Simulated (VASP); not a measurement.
A run of VASP 6.6.1:

INCAR

```
SYSTEM = BeCd2Se3
  ALGO = Normal
  EDIFF = 1E-6
  ENCUT = 520
  GGA = PE
  ISIF = 2
  ISMEAR = 0
  LASPH = .TRUE.
  LCHARG = .FALSE.
  LREAL = .FALSE.
  LWAVE = .FALSE.
  NBANDS = 31
  NELM = 60
  PREC = Accurate
  SIGMA = 0.1
```

Contents of KPOINTS:

```
k-points
0
G
  8 8 8
  0 0 0
```

The input POSCAR:

```
BeCd2Se3
1.0
    5.2654456027      0.0000000000      0.0000000000
    0.0000000000      5.2654456027      0.0000000000
    0.0000000000      0.0000000000      5.1714061065
Be Cd Se
1 2 3
Direct
    0.0000000000      0.0000000000      0.5000000000
    0.0000000000      0.5000000000      0.2441601489
    0.5000000000      0.0000000000      0.7558398511
    0.5000000000      0.5000000000      0.0000000000
    0.0000000000      0.0000000000      0.0000000000
    0.5000000000      0.5000000000      0.5000000000
```

Potentials or basis: VASP PAW PBE potentials, release 64 (Be, Cd, Se).

The run is started by

```console
$ cat potpaw_PBE.64/Be/POTCAR potpaw_PBE.64/Cd/POTCAR potpaw_PBE.64/Se/POTCAR > POTCAR
$ mpirun -np 1 vasp_std > vasp.out
```

Hardware: 1 thread of Intel(R) Xeon(R) 6975P-C (Granite Rapids), on a shared host.

Q: How long does it take, and how much memory?

A: Wall time 97 s on 1 thread of Intel(R) Xeon(R) 6975P-C (Granite Rapids), on a shared host, peak memory 0.44 GiB. Counts: scf iterations 14, k points 75.
